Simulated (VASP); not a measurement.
**MgF2: single point with PBE**

MgF2:

```
Mg F
1.0
     2.87776    0.00000    0.00000
     0.00000    2.87776    0.00000
     0.00000    0.00000    4.53565
Mg F
1 2
Direct
  0.00000 0.00000 0.00000
  0.50000 0.50000 0.00000
  0.50000 0.50000 0.50000
```

| Quantity | Value |
| --- | --- |
| Program | VASP 6.6.1 |
| Task | single point |
| Functional | PBE |
| Potentials or basis | VASP PAW PBE potentials, release 64 (Mg, F) |
| Cutoff | 600 eV |
| k mesh | 5 × 5 × 3 |
| Occupations | gaussian, width 0.15 eV |
| Spin | no spin polarisation |
| Dipole correction | no |
| Further INCAR settings | ALGO = Normal; EDIFF = 1e-06; NBANDS = 15 |

- Pressure: -1.3 GPa
- Band gap on the k mesh: 1.14 eV, indirect (least direct gap 1.29 eV)

Stress tensor (GPa, compression positive):
```
-1.42  0.00  0.00
 0.00 -1.42  0.00
 0.00  0.00 -1.20
```

Levels at points of the mesh, in eV from the valence-band top:
| k point | band 5 | band 6 | band 7 | band 8 | band 9 | band 10 | band 11 | band 12 |
| --- | --- | --- | --- | --- | --- | --- | --- | --- |
| (0.00, 0.00, 0.00) | -6.82 | -0.41 | -0.15 | -0.15 | 1.14 | 7.96 | 9.28 | 10.32 |

Wall time 12 s on 1 thread of Intel(R) Xeon(R) Platinum 8375C CPU @ 2.90GHz (Ice Lake), on a shared host, peak memory 0.15 GiB.

Caveat: the k points lie up to 0.46 Å⁻¹ apart. A k mesh can miss the band edges.
